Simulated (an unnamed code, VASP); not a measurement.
One calculation of P, two programs

```
P
1.0
     3.54712    0.00000    0.00000
     0.00000   37.66473    0.00000
     0.00000    0.00000    4.43691
P
4
Direct
  0.00000 0.96969 0.58262
  0.00000 0.03031 0.41738
  0.50000 0.03031 0.08262
  0.50000 0.96969 0.91738
```

Change from the starting cell: strain +0.080 along x and y, +0.000 along z, atoms carried along.

Alike in both runs: task single point; functional PBEsol; k mesh 8 × 1 × 6; occupations gaussian, width 0.05 eV; no spin polarisation.

|  | VASP | unnamed code |
| --- | --- | --- |
| version | VASP 6.6.1 | unnamed code |
| potentials or method | VASP PAW PBE potentials, release 64 (P) | scalar-relativistic, plane waves, PAW |
| plane-wave cutoff (eV) | 520 | 420 |
| valence electrons in the cell | 20 | 20 |

The unnamed code gave:

| Quantity | Value |
| --- | --- |
| gap on the k mesh at the Fermi level (eV) | 0.43 |
| least direct gap on the mesh (eV) | 0.43 |
| rms of the force components (eV/Å) | 0.638 |

Question: Estimate VASP's values.

Answer: gap on the k mesh at the Fermi level (eV): 0.44; least direct gap on the mesh (eV): 0.44; rms of the force components (eV/Å): 0.645.

VASP's potentials were made for PBE, not for PBEsol. Atom by atom the forces differ by 0.010 eV/Å (rms over components). With one functional, cell and mesh, what is left measures potentials, basis and numerics. The unnamed code's warnings: xc potential rough in thin density.

Run times:

- unnamed code: 5.4 s of wall time on 2 threads of an AMD EPYC 7R43 (Zen 3), started by `dft run input.yaml --threads 2 --pin off --max-ram 5120MiB --backend cpu --events-out ev --progress --plain --runs-dir out`.

Each run was timed once on a host shared with other jobs, which can slow it. A time includes anything else that the run computed. The unnamed code was a development build. These times show the scale of the cost.
